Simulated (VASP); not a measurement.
# Lu (Im-3m) in VASP: a series of runs

Runs on Lu. Level: LDA. Tasks: single point.

Everything below comes from runs of VASP 6.6.1. Logs are shortened: lines on timing, memory, paths and dates and some standing lists are left out, and cuts for length are marked.

### 1 The cell of the first run

It takes space group Im-3m (No. 229, cubic). The conventional cell has a = 3.588 Å, b = 3.588 Å, c = 3.588 Å, α = 90.00°, β = 90.00°, γ = 90.00°. Lu (site symmetry m-3m) has 14 Lu at 3.11 to 3.59 Å within 4.1 Å.

This isn't the form of Lu at room conditions, which is hcp.

### 2 Single point, LDA (23.09 Å³/atom)

INCAR reads:

```
ALGO     = Normal         # electronic algorithm
EDIFF    = 1E-6           # SCF threshold, eV
ENCUT    = 520            # plane-wave cutoff, eV
GGA      = CA             # functional
ISIF     = 2              # what is computed and relaxed
ISMEAR   = -1             # smearing method
LASPH    = True           # aspherical terms in the spheres
LCHARG   = False          # write CHGCAR
LREAL    = False          # projectors in reciprocal space
LWAVE    = False          # write WAVECAR
NBANDS   = 18             # bands
NELM     = 60             # most SCF steps
PREC     = Accurate       # precision mode
SIGMA    = 0.1            # smearing width, eV
```

KPOINTS reads:

```
k-points
0
Gamma
  14 14 14
```

POSCAR reads:

```
Lu
1.0
   -1.7938805748      1.7938805748      1.7938805748
    1.7938805748     -1.7938805748      1.7938805748
    1.7938805748      1.7938805748     -1.7938805748
Lu
1
Direct
    0.0000000000      0.0000000000      0.0000000000
```

Potentials or basis: VASP PAW PBE potentials, release 64 (Lu).

The run is started by

```sh
$ cat potpaw_PBE.64/Lu/POTCAR > POTCAR
$ mpirun -np 1 vasp_std > vasp.out
```

OUTCAR:

```text
EDIFF = 1E-6
   ENCUT = 520
   GGA = CA
   ISIF = 2
   ISMEAR = -1
   LASPH = True
   LREAL = False
   NELM = 60
   PREC = Accurate

 ion  position               nearest neighbor table
   1  0.000  0.000  0.000-

  LATTYP: Found a body centered cubic cell.
 ALAT       =     3.5877611496

  Lattice vectors:

 A1 = (  -1.7938805748,   1.7938805748,   1.7938805748)
 A2 = (   1.7938805748,  -1.7938805748,   1.7938805748)
 A3 = (   1.7938805748,   1.7938805748,  -1.7938805748)

Analysis of symmetry for initial positions (statically):
=====================================================================
 Subroutine PRICEL returns:
 Original cell was already a primitive cell.

 Routine SETGRP: Setting up the symmetry group for a
 body centered cubic supercell.

 Subroutine GETGRP returns: Found 48 space group operations
 (whereof 48 operations were pure point group operations)
 out of a pool of 48 trial point group operations.

The static configuration has the point symmetry O_h .

Analysis of symmetry for dynamics (positions and initial velocities):
=====================================================================
 Subroutine PRICEL returns:
 Original cell was already a primitive cell.

 Routine SETGRP: Setting up the symmetry group for a
 body centered cubic supercell.

 Subroutine GETGRP returns: Found 48 space group operations
 (whereof 48 operations were pure point group operations)
 out of a pool of 48 trial point group operations.

The dynamic configuration has the point symmetry O_h .

 Subroutine INISYM returns: Found 48 space group operations
 (whereof 48 operations are pure point group operations),
 and found     1 'primitive' translations

----------------------------------------------------------------------------------------

                                     Primitive cell

  volume of cell :      23.0909

  direct lattice vectors                    reciprocal lattice vectors
    -1.793880575  1.793880575  1.793880575     0.000000000  0.278725355  0.278725355
     1.793880575 -1.793880575  1.793880575     0.278725355  0.000000000  0.278725355
     1.793880575  1.793880575 -1.793880575     0.278725355  0.278725355  0.000000000

  length of vectors
[... 66 lines left out ...]
   dimension x,y,z NGXF=    48 NGYF=   48 NGZF=   48
   ions per type =               1
   NGX,Y,Z   is equivalent  to a cutoff of  12.84, 12.84, 12.84 a.u.
   NGXF,Y,Z  is equivalent  to a cutoff of  25.68, 25.68, 25.68 a.u.
 SYSTEM =  unknown system
   PREC   = accura    normal or accurate (medium, high low for compatibility)
   ISTART =      0    job   : 0-new  1-cont  2-samecut
   ICHARG =      2    charge: 1-file 2-atom 10-const
   ISPIN  =      1    spin polarized calculation?
   LNONCOLLINEAR =      F non collinear calculations
   LSORBIT =      F    spin-orbit coupling
   LASPH  =      T    aspherical Exc in radial PAW
   ENCUT  =  520.0 eV  38.22 Ry    6.18 a.u.   5.78  5.78  5.78*2*pi/ulx,y,z
   NELM   =     60;   NELMIN=  2; NELMDL= -5     # of ELM steps
   EDIFF  = 0.1E-05   stopping-criterion for ELM
   LREAL  =      F    real-space projection
   EDIFFG = 0.1E-04   stopping-criterion for IOM
   NSW    =      0    number of steps for IOM
   IBRION =     -1    ionic relax: 0-MD 1-quasi-New 2-CG
   NFREE  =      0    steps in history (QN), initial steepest desc. (CG)
   ISIF   =      2    stress and relaxation
   ISYM   =      2    0-nonsym 1-usesym 2-fastsym
   POTIM  = 0.5000    time-step for ionic-motion
   TEBEG  =    0.0;   TEEND  =   0.0 temperature during run
   PSTRESS=    0.0 pullay stress
   NELECT =      25.0000    total number of electrons
   NUPDOWN=      -1.0000    fix difference up-down
   EMIN   =  10.00;   EMAX   =-10.00  energy-range for DOS
   EFERMI =   0.00;   METHOD = LEGACY
   ISMEAR =    -1;   SIGMA  =   0.10  broadening in eV -4-tet -1-fermi 0-gaus
   EFERMI_NEDOS =   21; number of points for ismear=-14 and -15
   IALGO  =     38    algorithm
   IMIX   =      4    mixing-type and parameters
     AMIX     =   0.40;   BMIX     =  1.00
     AMIX_MAG =   1.60;   BMIX_MAG =  1.00
  volume/ion in A,a.u.               =      23.09       155.82
  Fermi-wavevector in a.u.,A,eV,Ry     =   1.681027  3.176680 38.448039  2.825851
  Thomas-Fermi vector in A             =   2.764657
   LORBIT       =      0    0 simple, 1 ext, 2 COOP (PROOUT), +10 PAW based schemes
   GGA     = CA    functional components
   LHFCALC =     F    Hartree Fock is set to
   AEXX    =    0.0000 exact exchange contribution
   IVDW    =     0    specifies the selected vdW correction
   LEPSILON=     F    determine dielectric tensor
   LRPA    =     F    only Hartree local field effects (RPA)
 non-spin polarized calculation
  energy-cutoff  :      520.00
  volume of cell :       23.09
 maximum number of plane-waves:       642
   NGX = 11   NGY = 11   NGZ = 11

 number of electron      25.0000004 magnetization

 Free energy of the ion-electron system (eV)
  ---------------------------------------------------
  ext. energy  EPLUGINS =         0.00000000
  ---------------------------------------------------
  free energy    TOTEN  =        -4.98758609 eV

  energy without entropy =       -4.92721431  energy(sigma->0) =       -4.95740020

 E-fermi :   3.0244     XC(G=0): -12.1924

 val. band max:        3.0167083959   @ k =   0.3571   0.0714   0.0714
 cond. band min:       3.0373226144   @ k =  -0.4286   0.5000   0.1429
 fundamental gap:      0.0206142185
 Fermi energy:         3.0244241244

 k-point     1 :       0.0000    0.0000    0.0000
  band No.  band energies     occupation
      1     -52.6277      2.00000
      2     -23.0047      2.00000
      3     -23.0047      2.00000
      4     -23.0047      2.00000
      5      -3.6452      2.00000
      6      -1.8821      2.00000
[... 481 lines left out ...]
      5      -1.8505      2.00000
      6      -1.8241      2.00000
[... 10 lines left out ...]
     17      11.2195      0.00000
     18      14.0900      0.00000

 [... further k-points ...]
[... 5 lines left out ...]
  --------------------------------------------------------------------------------------
  -------------------------------------------------------------------------------------
  Total        1.1707112      1.1707112      1.1707112     -0.0000000     -0.0000000     -0.0000000
  in kB       81.2306246     81.2306246     81.2306246     -0.0000000     -0.0000000     -0.0000000
  external PRESSURE =      81.2306246 kB  Pullay stress =       0.0000000 kB

 VOLUME and BASIS-vectors are now :
 -----------------------------------------------------------------------------
  energy-cutoff  :      520.00
  volume of cell :       23.09
      direct lattice vectors                 reciprocal lattice vectors
    -1.793880575  1.793880575  1.793880575     0.000000000  0.278725355  0.278725355
     1.793880575 -1.793880575  1.793880575     0.278725355  0.000000000  0.278725355
     1.793880575  1.793880575 -1.793880575     0.278725355  0.278725355  0.000000000

 POSITION                                       TOTAL-FORCE (eV/Angst)
 -----------------------------------------------------------------------------------
      0.00000      0.00000      0.00000        -0.000000      0.000000     -0.000000
 -----------------------------------------------------------------------------------
    total drift:                               -0.000000      0.000000      0.000000

  FREE ENERGIE OF THE ION-ELECTRON SYSTEM (eV)
  ---------------------------------------------------
  free  energy   TOTEN  =        -4.9875860919 eV

  energy  without entropy=       -4.9272143088  energy(sigma->0) =       -4.95740020
```

stdout:

```text
POSCAR found type information on POSCAR Lu
 POSCAR found :  1 types and       1 ions
 scaLAPACK will be used
 -----------------------------------------------------------------------------
|                                                                             |
|                                                                             |
|     You enforced a specific xc type in the INCAR file but a different       |
|     I HOPE YOU KNOW WHAT YOU ARE DOING!                                     |
|                                                                             |
 -----------------------------------------------------------------------------

 LDA part: xc-table for (Slater(with rela. corr.)+CA(PZ))
 , standard interpolation
 POSCAR, INCAR and KPOINTS ok, starting setup
 FFT: planning ... GRIDC
 FFT: planning ... GRID_SOFT
 FFT: planning ... GRID
 WAVECAR not read
 entering main loop
```

Run time: 44 s. Hardware: 1 thread of AMD EPYC 7R43 (Zen 3), shared host; peak memory 0.14 GiB.

Results:

* Free energy: -4.9876 eV
* Pressure: 8.1 GPa
* Band gap on the k mesh: zero (an odd number of electrons rules out a gap without spin polarisation)

Caveat: the cell stands under pressure; the PAW data sets were made with another functional, which shifts forces and pressure a little; spin-orbit coupling is left out, which moves the levels of the heavy elements.

### 3 Single point, LDA (23.09 Å³/atom)

INCAR reads:

```
SYSTEM = Lu
PREC = Accurate
ENCUT = 520
EDIFF = 1E-6
ISMEAR = -1
SIGMA = 0.1
LREAL = .False.
LASPH = .True.
NELM = 80
ALGO = Normal
ISIF = 2
LWAVE = .False.
LCHARG = .False.
GGA = CA
NBANDS = 18
```

KPOINTS reads:

```
regular mesh
0
Gamma
  14 14 14
  0 0 0
```

POSCAR is that of step 2.

Potentials or basis: VASP PAW PBE potentials, release 64 (Lu).

The run is started by

```sh
$ cat potpaw_PBE.64/Lu/POTCAR > POTCAR
$ mpirun -np 1 vasp_std > vasp.out
```

OUTCAR:

```text
SYSTEM = Lu
   PREC = Accurate
   ENCUT = 520
   EDIFF = 1E-6
   ISMEAR = -1
   LREAL = .False.
   LASPH = .True.
   NELM = 80
   ISIF = 2
   GGA = CA

 ion  position               nearest neighbor table
   1  0.000  0.000  0.000-

  LATTYP: Found a body centered cubic cell.
 ALAT       =     3.5877611496

  Lattice vectors:

 A1 = (  -1.7938805748,   1.7938805748,   1.7938805748)
 A2 = (   1.7938805748,  -1.7938805748,   1.7938805748)
 A3 = (   1.7938805748,   1.7938805748,  -1.7938805748)

Analysis of symmetry for initial positions (statically):
=====================================================================
 Subroutine PRICEL returns:
 Original cell was already a primitive cell.

 Routine SETGRP: Setting up the symmetry group for a
 body centered cubic supercell.

 Subroutine GETGRP returns: Found 48 space group operations
 (whereof 48 operations were pure point group operations)
 out of a pool of 48 trial point group operations.

The static configuration has the point symmetry O_h .

Analysis of symmetry for dynamics (positions and initial velocities):
=====================================================================
 Subroutine PRICEL returns:
 Original cell was already a primitive cell.

 Routine SETGRP: Setting up the symmetry group for a
 body centered cubic supercell.

 Subroutine GETGRP returns: Found 48 space group operations
 (whereof 48 operations were pure point group operations)
 out of a pool of 48 trial point group operations.

The dynamic configuration has the point symmetry O_h .

 Subroutine INISYM returns: Found 48 space group operations
 (whereof 48 operations are pure point group operations),
 and found     1 'primitive' translations

----------------------------------------------------------------------------------------

[... 97 lines left out ...]
   ISYM   =      2    0-nonsym 1-usesym 2-fastsym
   POTIM  = 0.5000    time-step for ionic-motion
   TEBEG  =    0.0;   TEEND  =   0.0 temperature during run
   PSTRESS=    0.0 pullay stress
   NELECT =      25.0000    total number of electrons
   NUPDOWN=      -1.0000    fix difference up-down
   EMIN   =  10.00;   EMAX   =-10.00  energy-range for DOS
   EFERMI =   0.00;   METHOD = LEGACY
   ISMEAR =    -1;   SIGMA  =   0.10  broadening in eV -4-tet -1-fermi 0-gaus
   EFERMI_NEDOS =   21; number of points for ismear=-14 and -15
   IALGO  =     38    algorithm
   IMIX   =      4    mixing-type and parameters
     AMIX     =   0.40;   BMIX     =  1.00
     AMIX_MAG =   1.60;   BMIX_MAG =  1.00
  volume/ion in A,a.u.               =      23.09       155.82
  Fermi-wavevector in a.u.,A,eV,Ry     =   1.681027  3.176680 38.448039  2.825851
  Thomas-Fermi vector in A             =   2.764657
   LORBIT       =      0    0 simple, 1 ext, 2 COOP (PROOUT), +10 PAW based schemes
   GGA     = CA    functional components
   LHFCALC =     F    Hartree Fock is set to
   AEXX    =    0.0000 exact exchange contribution
   IVDW    =     0    specifies the selected vdW correction
   LEPSILON=     F    determine dielectric tensor
   LRPA    =     F    only Hartree local field effects (RPA)
 non-spin polarized calculation
  energy-cutoff  :      520.00
  volume of cell :       23.09
 maximum number of plane-waves:       642
   NGX = 11   NGY = 11   NGZ = 11

 number of electron      25.0000004 magnetization

 Free energy of the ion-electron system (eV)
  ---------------------------------------------------
  ext. energy  EPLUGINS =         0.00000000
  ---------------------------------------------------
  free energy    TOTEN  =        -4.98758609 eV

  energy without entropy =       -4.92721431  energy(sigma->0) =       -4.95740020

 E-fermi :   3.0244     XC(G=0): -12.1924

 val. band max:        3.0167083959   @ k =   0.3571   0.0714   0.0714
 cond. band min:       3.0373226144   @ k =  -0.4286   0.5000   0.1429
 fundamental gap:      0.0206142185
 Fermi energy:         3.0244241244

 k-point     1 :       0.0000    0.0000    0.0000
  band No.  band energies     occupation
      1     -52.6277      2.00000
      2     -23.0047      2.00000
      3     -23.0047      2.00000
      4     -23.0047      2.00000
      5      -3.6452      2.00000
      6      -1.8821      2.00000
[... 481 lines left out ...]
      5      -1.8505      2.00000
      6      -1.8241      2.00000
[... 10 lines left out ...]
     17      11.2195      0.00000
     18      14.0900      0.00000

 [... further k-points ...]
[... 5 lines left out ...]
  --------------------------------------------------------------------------------------
  -------------------------------------------------------------------------------------
  Total        1.1707112      1.1707112      1.1707112     -0.0000000     -0.0000000     -0.0000000
  in kB       81.2306246     81.2306246     81.2306246     -0.0000000     -0.0000000     -0.0000000
  external PRESSURE =      81.2306246 kB  Pullay stress =       0.0000000 kB

 VOLUME and BASIS-vectors are now :
 -----------------------------------------------------------------------------
  energy-cutoff  :      520.00
  volume of cell :       23.09
      direct lattice vectors                 reciprocal lattice vectors
    -1.793880575  1.793880575  1.793880575     0.000000000  0.278725355  0.278725355
     1.793880575 -1.793880575  1.793880575     0.278725355  0.000000000  0.278725355
     1.793880575  1.793880575 -1.793880575     0.278725355  0.278725355  0.000000000

 POSITION                                       TOTAL-FORCE (eV/Angst)
 -----------------------------------------------------------------------------------
      0.00000      0.00000      0.00000        -0.000000      0.000000     -0.000000
 -----------------------------------------------------------------------------------
    total drift:                               -0.000000      0.000000      0.000000

  FREE ENERGIE OF THE ION-ELECTRON SYSTEM (eV)
  ---------------------------------------------------
  free  energy   TOTEN  =        -4.9875860919 eV

  energy  without entropy=       -4.9272143088  energy(sigma->0) =       -4.95740020
```

stdout:

```text
POSCAR found type information on POSCAR Lu
 POSCAR found :  1 types and       1 ions
 scaLAPACK will be used
 -----------------------------------------------------------------------------
|                                                                             |
|                                                                             |
|     You enforced a specific xc type in the INCAR file but a different       |
|     I HOPE YOU KNOW WHAT YOU ARE DOING!                                     |
|                                                                             |
 -----------------------------------------------------------------------------

 LDA part: xc-table for (Slater(with rela. corr.)+CA(PZ))
 , standard interpolation
 POSCAR, INCAR and KPOINTS ok, starting setup
 FFT: planning ... GRIDC
 FFT: planning ... GRID_SOFT
 FFT: planning ... GRID
 WAVECAR not read
 entering main loop
```

It took 40 s on 1 thread of AMD EPYC 7R43 (Zen 3), shared host; peak memory 0.14 GiB.

Results:

```yaml
Free_energy: -4.9876 eV
Pressure: 8.1 GPa
Band_gap_on_the_k_mesh: zero (an odd number of electrons rules out a gap without spin polarisation)
```

Caveat: the cell stands under pressure; the PAW data sets were made with another functional, which shifts forces and pressure a little; spin-orbit coupling is left out, which moves the levels of the heavy elements.

### 4 Single point, LDA

This run uses another cell than the first one, of 26.24 Å³/atom.

INCAR reads:

```
PREC = Accurate ; ENCUT = 520
EDIFF = 1E-7 ; ISMEAR = -1
SIGMA = 0.1 ; LREAL = False
LASPH = True ; NELM = 100
ALGO = Normal ; ISIF = 2
LWAVE = False ; LCHARG = True
GGA = CA ; LELF = True
LVHAR = True ; NBANDS = 18
```

KPOINTS reads:

```
Automatic mesh
0
Gamma
  14 14 14
```

POSCAR reads:

```
Lu
1.0
   -1.8719718041      1.8719718041      1.8719718041
    1.8719718041     -1.8719718041      1.8719718041
    1.8719718041      1.8719718041     -1.8719718041
Lu
1
Direct
    0.0000000000      0.0000000000      0.0000000000
```

The run is started by

```sh
$ cat potpaw_PBE.64/Lu/POTCAR > POTCAR
$ mpirun -np 1 vasp_std > vasp.out
```

Wall time 46 s (1 thread of AMD EPYC 7R43 (Zen 3), shared host); peak memory 0.14 GiB.

The run converged. Its results:

```yaml
Free_energy: -5.0648 eV
Pressure: 0.2 GPa
Band_gap_on_the_k_mesh: zero (an odd number of electrons rules out a gap without spin polarisation)
```

Levels at points of the mesh, in eV from the Fermi level:
| k point | band 10 | band 11 | band 12 | band 13 | band 14 | band 15 |
| --- | --- | --- | --- | --- | --- | --- |
| (0.00, 0.00, 0.00) | -4.93 | -4.93 | -4.91 | 2.10 | 2.10 | 2.10 |
| (0.50, 0.00, 0.00) | -4.94 | -4.92 | -2.77 | 0.17 | 0.96 | 4.43 |
| (0.50, 0.50, 0.50) | -4.93 | -4.93 | -1.86 | -1.86 | 6.54 | 6.54 |

Caveat: the PAW data sets were made with another functional, which shifts forces and pressure a little; spin-orbit coupling is left out, which moves the levels of the heavy elements.

The gap in the log of VASP goes by the Fermi energy; the results here count the filled bands.